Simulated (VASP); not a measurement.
Set up this calculation in VASP 6.6.1, as the native input.

- Task: single point
- Functional: PBE
- Potentials or basis: VASP PAW PBE potentials, release 64 (Nb_sv, C)
- Cutoff: 600 eV
- k mesh: 10 × 10 × 10
- Occupations: gaussian, width 0.019 eV
- Spin: no spin polarisation
- Dipole correction: no
- Further INCAR settings: ALGO = Normal; EDIFF = 1e-06; NBANDS = 16

The structure of NbC (Niobocarbide) lies in POSCAR:

```
NbC
1.0
    0.0000000000      2.2345500000      2.2345500000
    2.2345500000      0.0000000000      2.2345500000
    2.2345500000      2.2345500000      0.0000000000
Nb C
1 1
Direct
    0.0000000000      0.0000000000      0.0000000000
    0.5000000000      0.5000000000      0.5000000000
```

The input as run:

INCAR

```
SYSTEM = NbC
PREC     = Accurate       ! precision mode
ENCUT    = 600            ! plane-wave cutoff, eV
EDIFF    = 1E-6           ! SCF threshold, eV
ISMEAR   = 0              ! smearing method
SIGMA    = 0.019000000000000003 ! smearing width, eV
LREAL    = .False.        ! projectors in reciprocal space
LASPH    = .True.         ! aspherical terms in the spheres
NELM     = 120            ! most SCF steps
ALGO     = Normal         ! electronic algorithm
ISIF     = 2              ! what is computed and relaxed
LWAVE    = .False.        ! write WAVECAR
LCHARG   = .True.         ! write CHGCAR
GGA      = PE             ! functional
LELF     = .True.         ! ELF
LVHAR    = .True.       
NBANDS   = 16             ! bands
GGA_COMPAT= .False.
```

KPOINTS

```
regular mesh
0
Gamma
  10 10 10
  0 0 0
```

Potentials or basis: VASP PAW PBE potentials, release 64 (Nb_sv, C).

Launch:

```sh
$ cat potpaw_PBE.64/Nb_sv/POTCAR potpaw_PBE.64/C/POTCAR > POTCAR
$ mpirun -np 1 vasp_std > vasp.out
```

Results of the run:

The pressure is 2.5 GPa.

Run time: 12 s on 1 thread of Intel(R) Xeon(R) 6975P-C (Granite Rapids), with other jobs on the host, peak memory 0.17 GiB.
